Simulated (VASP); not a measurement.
Write the native input for VASP 6.6.1 that does the following.

| Property | Result |
| --- | --- |
| Task | single point |
| Functional | PBE |
| Potentials or basis | VASP PAW PBE potentials, release 64 (Ba_sv, B, Cl) |
| Cutoff | 520 eV |
| k mesh | 8 × 8 × 4 |
| Occupations | gaussian, width 0.02 eV |
| Spin | no spin polarisation |
| Dipole correction | no |
| Further INCAR settings | ALGO = Normal; EDIFF = 1e-06; NBANDS = 25 |

The structure of BaBCl3 lies in POSCAR:

```
BaBCl3
1.0
    4.1379647913      0.0000000000      0.0000000000
    0.0000000000      4.1379647913      0.0000000000
    0.0000000000      0.0000000000     11.8227307741
Ba B Cl
1 1 3
Direct
    0.0000000000      0.0000000000      0.0000000000
    0.0000000000      0.0000000000      0.5000000000
    0.0000000000      0.5000000000      0.1662800661
    0.5000000000      0.0000000000      0.8337199339
    0.5000000000      0.5000000000      0.5000000000
```

The cell was generated, and may not be a known phase.

The input as run:

INCAR

```
PREC = Accurate
ENCUT = 520
EDIFF = 1E-6
ISMEAR = 0
SIGMA = 0.02
LREAL = F
LASPH = T
NELM = 60
ALGO = Normal
ISIF = 2
LWAVE = F
LCHARG = F
GGA = PE
NBANDS = 25
```

KPOINTS

```
Automatic mesh
0
Gamma
  8 8 4
```

Potentials or basis: VASP PAW PBE potentials, release 64 (Ba_sv, B, Cl).

Command:

```sh
$ cat potpaw_PBE.64/Ba_sv/POTCAR potpaw_PBE.64/B/POTCAR potpaw_PBE.64/Cl/POTCAR > POTCAR
$ mpirun -np 1 vasp_std > vasp.out
```

It gave:

The pressure is 0.3 GPa, the largest force is 0.131 eV/Å and the band gap on the k mesh is 1.83 eV.

Caveat: spin-orbit coupling is left out, which moves the levels of the heavy elements.

Wall time 2.6 min on 1 thread of Intel(R) Xeon(R) Platinum 8175M CPU @ 2.50GHz (Skylake/Cascade Lake), with other jobs on the host, peak memory 0.43 GiB.
